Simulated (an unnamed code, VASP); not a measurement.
**One calculation of Al7RhN8, two programs**

INCAR

```
SYSTEM = Al7RhN8
  PREC = Accurate
  ENCUT = 520
  EDIFF = 1E-6
  ISMEAR = 0
  SIGMA = 0.05
  LREAL = Auto
  LASPH = .TRUE.
  NELM = 150
  ALGO = Normal
  ISIF = 2
  LWAVE = .FALSE.
  LCHARG = .TRUE.
  ISPIN = 2
  MAGMOM = 0.1 0 0 0 0 0 0 0 0 0 0 0 0 0.02 0 0
  LORBIT = 11
  LMAXMIX = 4
  LDAU = .TRUE.
  LDAUTYPE = 2
  LDAUL = 2 -1 -1
  LDAUU = 2 0 0
  LDAUJ = 0 0 0
  LDAUPRINT = 1
  GGA = PS
  LELF = .TRUE.
  LVHAR = .TRUE.
  NBANDS = 56
```

KPOINTS

```
regular mesh
0
G
  3 3 4
  0 0 0
```

POSCAR

```
Al7RhN8
1.0
    6.2200009000      0.0000000000      0.0000000000
   -3.1100004000      5.3866788000      0.0000000000
    0.0000000000      0.0000000000      4.9800000000
Rh Al N
1 7 8
Direct
    0.3332115613      0.1672873167      0.9670025164
    0.3371524352      0.6691299461      0.0064966929
    0.8310097354      0.1628412527      0.0067394622
    0.8312705180      0.6690789620      0.0063765683
    0.1638091504      0.3364534779      0.4978083476
    0.1639564111      0.8287378261      0.4974977478
    0.6717424666      0.3364334148      0.4976738655
    0.6665031960      0.8336231416      0.5028267348
    0.3332061996      0.1673614626      0.4090220889
    0.3358177260      0.6684647710      0.3817808908
    0.8317487646      0.1643737163      0.3819538471
    0.8319002051      0.6684144230      0.3817133424
    0.1519113100      0.3481628199      0.8755005379
    0.1521889848      0.8049622370      0.8750210269
    0.6952935430      0.3479837801      0.8753603230
    0.6664697336      0.8336573798      0.8821300011
```

Input for the unnamed code:

```yaml
crystal:
  lattice:
    - [6.2200009, 0.0, 0.0]
    - [-3.1100004, 5.3866788, 0.0]
    - [0.0, 0.0, 4.98]
  atoms:
    - { symbol: Rh, position: [0.3332115613, 0.1672873167, 0.9670025164], spin: 2.0 }
    - { symbol: Al, position: [0.3371524352, 0.6691299461, 0.0064966929] }
    - { symbol: Al, position: [0.8310097354, 0.1628412527, 0.0067394622] }
    - { symbol: Al, position: [0.831270518, 0.669078962, 0.0063765683] }
    - { symbol: Al, position: [0.1638091504, 0.3364534779, 0.4978083476] }
    - { symbol: Al, position: [0.1639564111, 0.8287378261, 0.4974977478] }
    - { symbol: Al, position: [0.6717424666, 0.3364334148, 0.4976738655] }
    - { symbol: Al, position: [0.666503196, 0.8336231416, 0.5028267348] }
    - { symbol: "N", position: [0.3332061996, 0.1673614626, 0.4090220889] }
    - { symbol: "N", position: [0.335817726, 0.668464771, 0.3817808908] }
    - { symbol: "N", position: [0.8317487646, 0.1643737163, 0.3819538471] }
    - { symbol: "N", position: [0.8319002051, 0.668414423, 0.3817133424] }
    - { symbol: "N", position: [0.15191131, 0.3481628199, 0.8755005379] }
    - { symbol: "N", position: [0.1521889848, 0.804962237, 0.8750210269] }
    - { symbol: "N", position: [0.695293543, 0.3479837801, 0.875360323] }
    - { symbol: "N", position: [0.6664697336, 0.8336573798, 0.8821300011] }
basis:
  ecutwfc: 420
  ecutrho_ratio: 4
kpoints:
  mp_grid: { grid: [3, 3, 4] }
hamiltonian:
  xc: pbesol
  hubbard:
    sites:
      - { site: 0, l: d, u_eff: 2.0, starting_ns: [{ spin: up, occupation_matrix: s0up }, { spin: down, occupation_matrix: s0down }] }
    occupation_matrices:
      s0up:
        matrix:
          - [0.97, 0.0, 0.0, 0.0, 0.0]
          - [0.0, 0.97, 0.0, 0.0, 0.0]
          - [0.0, 0.0, 0.495, 0.0, 0.475]
          - [0.0, 0.0, 0.0, 0.97, 0.0]
          - [0.0, 0.0, 0.475, 0.0, 0.495]
      s0down:
        matrix:
          - [0.25587, 0.0, 0.0, -0.41042, 0.0]
          - [0.0, 0.02, 0.0, 0.0, 0.0]
          - [0.0, 0.0, 0.02, 0.0, 0.0]
          - [-0.41042, 0.0, 0.0, 0.73413, 0.0]
          - [0.0, 0.0, 0.0, 0.0, 0.97]
    ns_hold: until_converged
scf:
  occupations: { method: gaussian, width: 0.05 }
  lower_state_search: "off"
  max_iter: 150
output:
  forces: true
  stress: true
  eigenvalues: true
  populations: true
  hubbard: { sites: [{ site: 0, l: d }] }
magnetization:
  spin_polarized: true
```

Alike in both runs: task single point; functional PBEsol; k mesh 3 × 3 × 4; occupations gaussian, width 0.05 eV; collinear spin; Hubbard terms Rh d U = 2.0 eV.

|  | VASP | unnamed code |
| --- | --- | --- |
| version | VASP 6.6.1 | unnamed code |
| potentials or method | VASP PAW PBE potentials, release 64 (Rh_pv, Al, N) | scalar-relativistic, plane waves, PAW |
| plane-wave cutoff (eV) | 520 | 420 |
| valence electrons in the cell | 76 | 78 |

The unnamed code gave:

```
gap on the k mesh at the Fermi level (eV)                     : none
pressure (GPa)                                                : 6.6
traceless stress, the component that is largest in VASP (GPa) : -2.71
rms of the force components (eV/Å)                            : 0.028
net moment per atom (μB)                                      : 0.01
size of the moment on the site where the two differ most (μB) : 0.09
```

Q: Estimate VASP's values.

A: gap on the k mesh at the Fermi level (eV): none; pressure (GPa): 6.2; traceless stress, the component that is largest in VASP (GPa): -2.42; rms of the force components (eV/Å): 0.047; net moment per atom (μB): 0.05; size of the moment on the site where the two differ most (μB): 0.48.

VASP's potentials were made for PBE, not for PBEsol. Site moments also hang on the region over which each program counts them. The programs project onto different local orbitals, so the same U acts differently, and such runs can settle in different states. Atom by atom the forces differ by 0.043 eV/Å (rms over components). A gap of «none» marks a metal or a gap that the smearing closes. VASP's potentials hold 76 valence electrons a cell and the unnamed code's 78, so a difference there can come from the potentials and not from the codes. The unnamed code's warnings: filled band counts differ across k points, seeded moment not kept, specified occupation not kept.

The k mesh is coarse, so the values compare programs but aren't converged.

Cost of the runs:

- unnamed code: 47 s of wall time on 4 threads of an Intel Xeon Platinum 8259CL (Skylake/Cascade Lake), started by `dft run input.yaml --threads 4 --pin off --max-ram 8192MiB --backend cpu --events-out ev --progress --plain --runs-dir out`.

Each run was timed once on a host shared with other jobs, which can slow it. A run may also have computed things that aren't shown. The unnamed code was a development build.
